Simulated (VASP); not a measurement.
Set up this calculation in VASP 6.6.1, as the native input.

```
Task                   : single point
Functional             : PBEsol
Potentials or basis    : VASP PAW PBE potentials, release 64 (Ga_d, Sb)
Cutoff                 : 520 eV
k mesh                 : 2 × 2 × 2, shifted
Occupations            : fermi-dirac, width 0.1551 eV
Spin                   : no spin polarisation
Dipole correction      : no
Further INCAR settings : LREAL = Auto; ALGO = Normal; EDIFF = 1e-06; NBANDS = 86; ISYM = 0
```

The structure of GaSb lies in POSCAR:

```
GaSb
1.0
   -6.1180000000      6.1180000000      0.0000000000
   -6.1180000000      0.0000000000      6.1180000000
    0.0000000000      6.1180000000      6.1180000000
Ga Sb
8 8
Direct
    0.0000000000      0.0000000000      0.0000000000
    0.5000000000      0.0000000000      0.0000000000
    0.0000000000      0.5000000000      0.0000000000
    0.0000000000      0.0000000000      0.5000000000
    0.5000000000      0.5000000000      0.0000000000
    0.5000000000      0.0000000000      0.5000000000
    0.0000000000      0.5000000000      0.5000000000
    0.5000000000      0.5000000000      0.5000000000
    0.6250000000      0.6250000000      0.1250000000
    0.1250000000      0.6250000000      0.1250000000
    0.6250000000      0.1250000000      0.1250000000
    0.6250000000      0.6250000000      0.6250000000
    0.1250000000      0.1250000000      0.1250000000
    0.1250000000      0.6250000000      0.6250000000
    0.6250000000      0.1250000000      0.6250000000
    0.1250000000      0.1250000000      0.6250000000
```

These files were run (other wordings do the same):

INCAR

```
SYSTEM = GaSb
PREC     = Accurate       ! precision mode
ENCUT    = 520            ! plane-wave cutoff, eV
EDIFF    = 1E-6           ! SCF threshold, eV
ISMEAR   = -1             ! smearing method
SIGMA    = 0.1551         ! smearing width, eV
LREAL    = Auto         
LASPH    = .True.         ! aspherical terms in the spheres
NELM     = 100            ! most SCF steps
ALGO     = Normal         ! electronic algorithm
ISIF     = 2              ! what is computed and relaxed
LWAVE    = .False.        ! write WAVECAR
LCHARG   = .False.        ! write CHGCAR
GGA      = PS             ! functional
ISYM     = 0            
NBANDS   = 86             ! bands
```

KPOINTS

```
Automatic mesh
0
Gamma
  2 2 2
  0.5 0.5 0.5
```

Potentials or basis: VASP PAW PBE potentials, release 64 (Ga_d, Sb).

Launch:

```bash
$ cat potpaw_PBE.64/Ga_d/POTCAR potpaw_PBE.64/Sb/POTCAR > POTCAR
$ mpirun -np 1 vasp_std > vasp.out
```

Results of the run:

```
Pressure               : 0.0 GPa
Band gap on the k mesh : 0.71 eV
```

Caveat: semilocal functionals underestimate gaps, and a narrow one can read as zero; the PAW data sets were made with another functional, which shifts forces and pressure a little; spin-orbit coupling is left out, which moves the levels of the heavy elements; a shifted mesh leaves out Γ, where band edges can lie.

Run time: 29 min on 1 thread of AMD EPYC 7R43 64-Core Processor (Zen 3), with other jobs on the host, peak memory 0.72 GiB.
